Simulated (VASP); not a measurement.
# W3S in VASP: relaxation of the atoms with PBE

Aim: the relaxation of the atoms of W3S with PBE.

Program: VASP 6.6.1. These are calculated values, not measurements. Logs are shortened: lines on timing, memory, paths and dates and some standing lists are left out, and cuts for length are marked.

**1. The cell of the first run**

The cell holds a slab with vacuum, 4 atoms: a = 2.855 Å, b = 2.855 Å, c = 20.197 Å, α = 90.00°, β = 90.00°, γ = 120.00°.

**2. Relaxation of the atoms, PBE**

INCAR reads:

```
SYSTEM = W3S
PREC = Accurate
ENCUT = 520
EDIFF = 1E-7
ISMEAR = 0
SIGMA = 0.1
LREAL = .False.
LASPH = .True.
NELM = 80
ALGO = Fast
ISIF = 2
LWAVE = .False.
LCHARG = .False.
LDIPOL = .True.
IDIPOL = 3
DIPOL = 0.5 0.5 0.367
GGA = PE
IBRION = 2
NSW = 36
EDIFFG = -0.025
```

KPOINTS reads:

```
regular mesh
0
Gamma
  9 9 1
  0 0 0
```

POSCAR reads:

```
W3S
1.0
    2.8547213223      0.0000000000      0.0000000000
   -1.4273606611      2.4722611858      0.0000000000
    0.0000000000      0.0000000000     20.1973423488
W S
3 1
Selective dynamics
Direct
    0.6666666667      0.3333333333      0.1980458583  F F F
    0.3333333333      0.6666666667      0.3143385345  F F F
    0.0000000000      0.0000000000      0.4306181575  F F F
    0.1666666667      0.6666666667      0.5256609571  F F T
```

Potentials or basis: VASP PAW PBE potentials, release 64 (W_sv, S).

Run with:

```bash
$ cat potpaw_PBE.64/W_sv/POTCAR potpaw_PBE.64/S/POTCAR > POTCAR
$ mpirun -np 1 vasp_std > vasp.out
```

OUTCAR:

```text
SYSTEM = W3S
   PREC = Accurate
   ENCUT = 520
   EDIFF = 1E-7
   ISMEAR = 0
   LREAL = .False.
   LASPH = .True.
   NELM = 80
   ISIF = 2
   GGA = PE
   IBRION = 2
   NSW = 36
   EDIFFG = -0.025

 ion  position               nearest neighbor table
   1  0.667  0.333  0.198-   2 2.87   2 2.87   2 2.87
   2  0.333  0.667  0.314-   3 2.87   3 2.87   3 2.87   1 2.87   1 2.87   1 2.87
   3  0.000  0.000  0.431-   4 2.30   4 2.57   4 2.83   2 2.87   2 2.87   2 2.87
   4  0.167  0.667  0.526-   3 2.30   3 2.57   3 2.83

  LATTYP: Found a hexagonal cell.
 ALAT       =     2.8547213223
 C/A-ratio  =     7.0750662038

  Lattice vectors:

 A1 = (   2.8547213223,   0.0000000000,   0.0000000000)
 A2 = (  -1.4273606611,   2.4722611858,   0.0000000000)
 A3 = (   0.0000000000,   0.0000000000,  20.1973423488)

Analysis of symmetry for initial positions (statically):
=====================================================================
 Subroutine PRICEL returns:
 Original cell was already a primitive cell.

 Routine SETGRP: Setting up the symmetry group for a
 hexagonal supercell.

 Subroutine GETGRP returns: Found  1 space group operations
 (whereof  1 operations were pure point group operations)
 out of a pool of 24 trial point group operations.

The static configuration has the point symmetry C_1 .

Analysis of symmetry for dynamics (positions and initial velocities):
=====================================================================
 Subroutine PRICEL returns:
 Original cell was already a primitive cell.

 Routine SETGRP: Setting up the symmetry group for a
 hexagonal supercell.

 Subroutine GETGRP returns: Found  1 space group operations
 (whereof  1 operations were pure point group operations)
 out of a pool of 24 trial point group operations.

The dynamic configuration has the point symmetry C_1 .

Analysis of constrained symmetry for selective dynamics:
=====================================================================
 Subroutine PRICEL returns:
 Original cell was already a primitive cell.

 Routine SETGRP: Setting up the symmetry group for a
 hexagonal supercell.

 Subroutine GETGRP returns: Found  1 space group operations
 (whereof  1 operations were pure point group operations)
[... 118 lines left out ...]
   NUPDOWN=      -1.0000    fix difference up-down
   EMIN   =  10.00;   EMAX   =-10.00  energy-range for DOS
   EFERMI =   0.00;   METHOD = LEGACY
   ISMEAR =     0;   SIGMA  =   0.10  broadening in eV -4-tet -1-fermi 0-gaus
   EFERMI_NEDOS =   21; number of points for ismear=-14 and -15
   IALGO  =     68    algorithm
   IMIX   =      4    mixing-type and parameters
     AMIX     =   0.40;   BMIX     =  1.00
     AMIX_MAG =   1.60;   BMIX_MAG =  1.00
  volume/ion in A,a.u.               =      35.64       240.49
  Fermi-wavevector in a.u.,A,eV,Ry     =   1.138950  2.152303 17.649559  1.297206
  Thomas-Fermi vector in A             =   2.275653
   LORBIT       =      0    0 simple, 1 ext, 2 COOP (PROOUT), +10 PAW based schemes
   GGA     = PE    functional components
   LHFCALC =     F    Hartree Fock is set to
   AEXX    =    0.0000 exact exchange contribution
   IVDW    =     0    specifies the selected vdW correction
   LEPSILON=     F    determine dielectric tensor
   LRPA    =     F    only Hartree local field effects (RPA)
 conjugate gradient relaxation of ions
 non-spin polarized calculation
 RMM-DIIS sequential band-by-band and
 Gauss-broadening in eV      SIGMA  =   0.10
  energy-cutoff  :      520.00
  volume of cell :      142.55
 maximum number of plane-waves:      3867
 NGX is ok and might be reduce to    24
   NGX = 11   NGY = 11   NGZ = 75

 dipolmoment           0.000000      0.000000      0.016651 electrons x Angstroem

--------------------------------------- Ionic step        1  -------------------------------------------

 number of electron      48.0000001 magnetization

 Free energy of the ion-electron system (eV)
  ---------------------------------------------------
  ext. energy  EPLUGINS =         0.00000000
  ---------------------------------------------------
  free energy    TOTEN  =       -40.47567316 eV

  energy without entropy =      -40.45369690  energy(sigma->0) =      -40.46468503

------------------------ aborting loop because EDIFF is reached ----------------------------------------

  FORCE on cell =-STRESS in cart. coord.  units (eV):
  Direction    XX          YY          ZZ          XY          YZ          ZX
  --------------------------------------------------------------------------------------
  -------------------------------------------------------------------------------------
  Total       -0.5478399     -0.6689933     -1.1805281     -0.1867906     -1.3095326      3.8075203
  in kB       -6.1576070     -7.5193460    -13.2688907     -2.0994877    -14.7188745     42.7957372
  external PRESSURE =      -8.9819479 kB  Pullay stress =       0.0000000 kB
[... 63 lines left out ...]
--------------------------------------- Ionic step        3  -------------------------------------------

 number of electron      48.0000001 magnetization

 dipolmoment           0.000000      0.000000     -0.017951 electrons x Angstroem

 Free energy of the ion-electron system (eV)
  ---------------------------------------------------
  ext. energy  EPLUGINS =         0.00000000
  ---------------------------------------------------
  free energy    TOTEN  =       -40.51208624 eV

  energy without entropy =      -40.49152763  energy(sigma->0) =      -40.50180694

 E-fermi :   1.9040     XC(G=0):  -6.6027

 val. band max:        1.8981624393   @ k =   0.0000   0.2222   0.0000
 cond. band min:       1.9160648420   @ k =  -0.2222   0.1111   0.0000
 fundamental gap:      0.0179024027
 Fermi energy:         1.9040421884

 k-point     1 :       0.0000    0.0000    0.0000
  band No.  band energies     occupation
      1     -72.0853      2.00000
      2     -71.8820      2.00000
      3     -71.8330      2.00000
      4     -36.6640      2.00000
      5     -36.3164      2.00000
      6     -35.8865      2.00000
[... 733 lines left out ...]
     27       3.9966      0.00000
     28       4.3611      0.00000

 [... further k-points ...]

------------------------ aborting loop because EDIFF is reached ----------------------------------------

 vacuum level on the upper side and lower side of the slab       (xc-potential included)        -0.287         0.072

  FORCE on cell =-STRESS in cart. coord.  units (eV):
  Direction    XX          YY          ZZ          XY          YZ          ZX
  --------------------------------------------------------------------------------------
  -------------------------------------------------------------------------------------
  Total        0.4508995     -0.0090402      0.8908268     -0.5551711     -1.7646817      4.7365266
  in kB        5.0680169     -0.1016103     10.0127086     -6.2400078    -19.8346560     53.2375749
  external PRESSURE =       4.9930384 kB  Pullay stress =       0.0000000 kB
[... 19 lines left out ...]
  FREE ENERGIE OF THE ION-ELECTRON SYSTEM (eV)
  ---------------------------------------------------
  free  energy   TOTEN  =       -40.5120862402 eV

  energy  without entropy=      -40.4915276339  energy(sigma->0) =      -40.50180694

 reached required accuracy - stopping structural energy minimisation

 vacuum level on the upper side and lower side of the slab         6.492         6.895
```

OSZICAR:

```text
N       E                     dE             d eps       ncg     rms          rms(c)
DAV:   1     0.552155439347E+03    0.55216E+03   -0.29577E+04  2688   0.165E+03
DAV:   2    -0.176867609091E+02   -0.56984E+03   -0.56190E+03  2752   0.487E+02
DAV:   3    -0.416321082660E+02   -0.23945E+02   -0.22786E+02  2808   0.974E+01
[... 59 lines left out ...]
RMM:  14    -0.405120857971E+02   -0.19048E-06   -0.74131E-07  1472   0.150E-03    0.228E-04
RMM:  15    -0.405120859416E+02   -0.14447E-06   -0.36310E-07  1274   0.104E-03    0.942E-05
RMM:  16    -0.405120860604E+02   -0.11879E-06   -0.17492E-07  1043   0.777E-04    0.610E-05
RMM:  17    -0.405120861661E+02   -0.10573E-06   -0.96383E-08   697   0.627E-04    0.545E-05
RMM:  18    -0.405120862402E+02   -0.74124E-07   -0.59981E-08   577   0.551E-04
   3 F= -.40512086E+02 E0= -.40501807E+02  d E =-.364131E-01
```

Wall time 17 min (1 thread of Oxide Virtual Turin-like, shared host); peak memory 0.34 GiB.

Results:

- Free energy: -40.5121 eV
- Energy gained by relaxing: 9.1 meV/atom
- Ionic steps: 3
- Band gap on the k mesh: zero (bands 24 and 25 overlap by 0.63 eV)

Step by step:
```
step  energy change (eV)  largest force on free atoms (eV/Å)  pressure (GPa)
   1              0.0000                              0.9134           -0.90
   2             -0.0297                              0.4168           -0.11
   3             -0.0364                              0.0024            0.50
```

Final structure:
```
CELL_PARAMETERS angstrom
2.85472 0.00000 0.00000
-1.42736 2.47226 0.00000
0.00000 0.00000 20.19734
ATOMIC_POSITIONS crystal
W 0.66667 0.33333 0.19805
W 0.33333 0.66667 0.31434
W 0.00000 0.00000 0.43062
S 0.16667 0.66667 0.52193
```

Caveat: spin-orbit coupling is left out, which moves the levels of the heavy elements.
